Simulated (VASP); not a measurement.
# Si (Fd-3m) in VASP: single point with r2SCAN+rVV10

Aim: the single point of Si with r2SCAN+rVV10.

All numbers are computed with VASP 6.6.1; they aren't measurements. Logs are shortened: lines on timing, memory, paths and dates and some standing lists are left out, and cuts for length are marked.

## (1) The cell of the first run

Symmetry: Fd-3m, No. 227, cubic system. Conventional cell: a = 5.436 Å, b = 5.436 Å, c = 5.436 Å, α = 90.00°, β = 90.00°, γ = 90.00°. Within 3.1 Å of Si (site symmetry -43m) lie 4 Si at 2.35 Å.

## (2) Single point, r2SCAN+rVV10

The input, POSCAR:

```
Si
1.0
    0.0000000000      2.7177770150      2.7177770150
    2.7177770150      0.0000000000      2.7177770150
    2.7177770150      2.7177770150      0.0000000000
Si
2
Direct
    0.0000000000      0.0000000000      0.0000000000
    0.2500000000      0.2500000000      0.2500000000
```

The input, INCAR.step1:

```
SYSTEM = Si
PREC     = Accurate       ! precision mode
ENCUT    = 550            ! plane-wave cutoff, eV
ISMEAR   = 0              ! smearing method
SIGMA    = 0.02           ! smearing width, eV
LREAL    = .False.        ! projectors in reciprocal space
LASPH    = .True.         ! aspherical terms in the spheres
NELM     = 120            ! most SCF steps
NBANDS   = 11             ! bands
GGA      = PE             ! functional
ALGO     = Normal         ! electronic algorithm
EDIFF    = 1E-5           ! SCF threshold, eV
LWAVE    = .True.         ! write WAVECAR
LCHARG   = .False.        ! write CHGCAR
GGA_COMPAT= .False.
```

The input, INCAR.step2:

```
SYSTEM = Si
PREC     = Accurate       ! precision mode
ENCUT    = 550            ! plane-wave cutoff, eV
EDIFF    = 1E-6           ! SCF threshold, eV
ISMEAR   = 0              ! smearing method
SIGMA    = 0.02           ! smearing width, eV
LREAL    = .False.        ! projectors in reciprocal space
LASPH    = .True.         ! aspherical terms in the spheres
NELM     = 120            ! most SCF steps
ALGO     = Normal         ! electronic algorithm
ISIF     = 2              ! what is computed and relaxed
LWAVE    = .False.        ! write WAVECAR
LCHARG   = .True.         ! write CHGCAR
METAGGA  = R2SCAN         ! meta-GGA
LMIXTAU  = .True.       
LUSE_VDW = .True.       
IVDW_NL  = 2            
BPARAM   = 11.95        
CPARAM   = 0.0093       
LELF     = .True.         ! ELF
LVHAR    = .True.       
NBANDS   = 11             ! bands
ISTART   = 1            
GGA_COMPAT= .False.
```

The input, KPOINTS:

```
Automatic mesh
0
Gamma
  10 10 10
  0 0 0
```

Potentials or basis: VASP PAW PBE potentials, release 64 (Si).

Started as:

```console
> cat potpaw_PBE.64/Si/POTCAR > POTCAR
> cp INCAR.step1 INCAR
> mpirun -np 1 vasp_std > vasp.out
> cp INCAR.step2 INCAR
> mpirun -np 1 vasp_std > vasp.out
```

OUTCAR:

```text
SYSTEM = Si
   PREC = Accurate
   ENCUT = 550
   EDIFF = 1E-6
   ISMEAR = 0
   LREAL = .False.
   LASPH = .True.
   NELM = 120
   ISIF = 2
   METAGGA = R2SCAN
   IVDW_NL = 2
   BPARAM = 11.95
   ISTART = 1

 ion  position               nearest neighbor table
   1  0.000  0.000  0.000-   2 2.35   2 2.35   2 2.35   2 2.35
   2  0.250  0.250  0.250-   1 2.35   1 2.35   1 2.35   1 2.35

  LATTYP: Found a face centered cubic cell.
 ALAT       =     5.4355540300

  Lattice vectors:

 A1 = (   0.0000000000,   2.7177770150,   2.7177770150)
 A2 = (   2.7177770150,   0.0000000000,   2.7177770150)
 A3 = (   2.7177770150,   2.7177770150,   0.0000000000)

Analysis of symmetry for initial positions (statically):
=====================================================================
 Subroutine PRICEL returns:
 Original cell was already a primitive cell.

 Routine SETGRP: Setting up the symmetry group for a
 face centered cubic supercell.

 Subroutine GETGRP returns: Found 48 space group operations
 (whereof 24 operations were pure point group operations)
 out of a pool of 48 trial point group operations.

The static configuration has the point symmetry T_d .
 The point group associated with its full space group is O_h .

Analysis of symmetry for dynamics (positions and initial velocities):
=====================================================================
 Subroutine PRICEL returns:
 Original cell was already a primitive cell.

 Routine SETGRP: Setting up the symmetry group for a
 face centered cubic supercell.

 Subroutine GETGRP returns: Found 48 space group operations
 (whereof 24 operations were pure point group operations)
 out of a pool of 48 trial point group operations.

The dynamic configuration has the point symmetry T_d .
 The point group associated with its full space group is O_h .

 Subroutine INISYM returns: Found 48 space group operations
 (whereof 24 operations are pure point group operations),
 and found     1 'primitive' translations

----------------------------------------------------------------------------------------

                                     Primitive cell

  volume of cell :      40.1487

  direct lattice vectors                    reciprocal lattice vectors
     0.000000000  2.717777015  2.717777015    -0.183973886  0.183973886  0.183973886
     2.717777015  0.000000000  2.717777015     0.183973886 -0.183973886  0.183973886
     2.717777015  2.717777015  0.000000000     0.183973886  0.183973886 -0.183973886

  length of vectors
[... 93 lines left out ...]
   NELECT =       8.0000    total number of electrons
   NUPDOWN=      -1.0000    fix difference up-down
   EMIN   =  10.00;   EMAX   =-10.00  energy-range for DOS
   EFERMI =   0.00;   METHOD = LEGACY
   ISMEAR =     0;   SIGMA  =   0.02  broadening in eV -4-tet -1-fermi 0-gaus
   EFERMI_NEDOS =   21; number of points for ismear=-14 and -15
   IALGO  =     38    algorithm
   IMIX   =      4    mixing-type and parameters
     AMIX     =   0.40;   BMIX     =  1.00
     AMIX_MAG =   1.60;   BMIX_MAG =  1.00
  volume/ion in A,a.u.               =      20.07       135.47
  Fermi-wavevector in a.u.,A,eV,Ry     =   0.956198  1.806952 12.439997  0.914314
  Thomas-Fermi vector in A             =   2.085104
   LORBIT       =      0    0 simple, 1 ext, 2 COOP (PROOUT), +10 PAW based schemes
   METAGGA = R2SCAN    functional components
   LHFCALC =     F    Hartree Fock is set to
   AEXX    =    0.0000 exact exchange contribution
   IVDW_NL    =     2    kernel type
   BPARAM     =11.9500
   IVDW    =     0    specifies the selected vdW correction
   LEPSILON=     F    determine dielectric tensor
   LRPA    =     F    only Hartree local field effects (RPA)
 non-spin polarized calculation
 Gauss-broadening in eV      SIGMA  =   0.02
  energy-cutoff  :      550.00
  volume of cell :       40.15
 maximum number of plane-waves:      1243
 NGX is ok and might be reduce to    30

 number of electron       8.0000001 magnetization

 Free energy of the ion-electron system (eV)
  ---------------------------------------------------
  ext. energy  EPLUGINS =         0.00000000
  ---------------------------------------------------
  free energy    TOTEN  =       -17.40379752 eV

  energy without entropy =      -17.40379752  energy(sigma->0) =      -17.40379752

 E-fermi :   5.8406     XC(G=0):  -9.8829

 val. band max:        5.7097339296   @ k =   0.0000   0.0000   0.0000
 cond. band min:       6.4596217815   @ k =   0.4000   0.4000   0.0000
 fundamental gap:      0.7498878519
 Fermi energy:         5.8405837078

 k-point     1 :       0.0000    0.0000    0.0000
  band No.  band energies     occupation
      1      -6.8082      2.00000
      2       5.7097      2.00000
      3       5.7097      2.00000
      4       5.7097      2.00000
      5       8.4582      0.00000
      6       8.4582      0.00000
      7       8.4582      0.00000
      8       9.6589      0.00000
      9      13.8287      0.00000
     10      13.8287      0.00000
     11      14.3122      0.00000
[... 309 lines left out ...]
 k-point    24 :       0.4000    0.3000    0.0000
  band No.  band energies     occupation
      1      -4.5329      2.00000
      2       0.0836      2.00000
      3       2.7132      2.00000
      4       3.1399      2.00000
      5       6.9409      0.00000
      6       8.1943      0.00000
      7      13.1609      0.00000
      8      13.2458      0.00000
      9      16.7634      0.00000
     10      17.2946      0.00000
     11      18.6369      0.00000

 [... further k-points ...]

------------------------ aborting loop because EDIFF is reached ----------------------------------------

  FORCE on cell =-STRESS in cart. coord.  units (eV):
  Direction    XX          YY          ZZ          XY          YZ          ZX
  --------------------------------------------------------------------------------------
  -------------------------------------------------------------------------------------
  Total       -0.0556946     -0.0556946     -0.0556946     -0.0000000      0.0000000     -0.0000000
  in kB       -2.2225549     -2.2225549     -2.2225549     -0.0000000      0.0000000     -0.0000000
  external PRESSURE =      -2.2225549 kB  Pullay stress =       0.0000000 kB

 VOLUME and BASIS-vectors are now :
 -----------------------------------------------------------------------------
  energy-cutoff  :      550.00
  volume of cell :       40.15
      direct lattice vectors                 reciprocal lattice vectors
     0.000000000  2.717777015  2.717777015    -0.183973886  0.183973886  0.183973886
     2.717777015  0.000000000  2.717777015     0.183973886 -0.183973886  0.183973886
     2.717777015  2.717777015  0.000000000     0.183973886  0.183973886 -0.183973886

 POSITION                                       TOTAL-FORCE (eV/Angst)
 -----------------------------------------------------------------------------------
      0.00000      0.00000      0.00000        -0.000000     -0.000000     -0.000000
      1.35889      1.35889      1.35889         0.000000      0.000000      0.000000
 -----------------------------------------------------------------------------------
    total drift:                               -0.000000     -0.000000     -0.000000

  FREE ENERGIE OF THE ION-ELECTRON SYSTEM (eV)
  ---------------------------------------------------
  free  energy   TOTEN  =       -17.4037975239 eV

  energy  without entropy=      -17.4037975239  energy(sigma->0) =      -17.40379752
```

OUTCAR.step1:

```text
SYSTEM = Si
   PREC = Accurate
   ENCUT = 550
   ISMEAR = 0
   LREAL = .False.
   LASPH = .True.
[... 560 lines left out ...]
      0.00000      0.00000      0.00000        -0.000000     -0.000000     -0.000000
      1.35889      1.35889      1.35889         0.000000      0.000000      0.000000
 -----------------------------------------------------------------------------------
    total drift:                               -0.000000     -0.000000     -0.000000

  FREE ENERGIE OF THE ION-ELECTRON SYSTEM (eV)
  ---------------------------------------------------
  free  energy   TOTEN  =       -10.8453874736 eV

  energy  without entropy=      -10.8453874736  energy(sigma->0) =      -10.84538747
```

Run time: 86 s. Hardware: 1 thread of Intel Xeon (Emerald Rapids), shared host; peak memory 0.28 GiB.

What came out:

| Property | Result |
| --- | --- |
| Free energy | -17.4038 eV |
| Pressure | -0.2 GPa |
| Band gap on the k mesh | 0.75 eV (least direct gap 2.75 eV) |

Caveat: the PAW data sets were made with another functional, which shifts forces and pressure a little. A k mesh can miss the band edges.
